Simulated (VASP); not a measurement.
Ag (a cell with a defect), 15 atoms in the cell. The cell holds a defect, 15 atoms: a = 7.186 Å, b = 7.186 Å, c = 7.186 Å, α = 109.47°, β = 109.47°, γ = 109.47°. 

| Item | Value |
| --- | --- |
| Program | VASP 6.6.1 |
| Task | single point |
| Functional | LDA |
| Potentials or basis | VASP PAW LDA potentials, release 64 (Ag) |
| Cutoff | 400 eV |
| k mesh | 3 × 3 × 3 |
| Occupations | methfessel-paxton, width 0.1 eV |
| Spin | no spin polarisation |
| Dipole correction | no |
| Further INCAR settings | ALGO = Normal; EDIFF = 1e-06; NBANDS = 96 |

Potentials or basis: VASP PAW LDA potentials, release 64 (Ag).

Launch:

```sh
$ cat potpaw_LDA.64/Ag/POTCAR > POTCAR
$ mpirun -np 1 vasp_std > vasp.out
```

Hardware: 1 thread of Oxide Virtual Turin-like Processor, on a shared host.

**Question.** How long does it take, and how much memory?

**Answer.** Wall time 5.6 min on 1 thread of Oxide Virtual Turin-like Processor, with other jobs on the host, peak memory 0.3 GiB. Counts: scf iterations 12, k points 14.
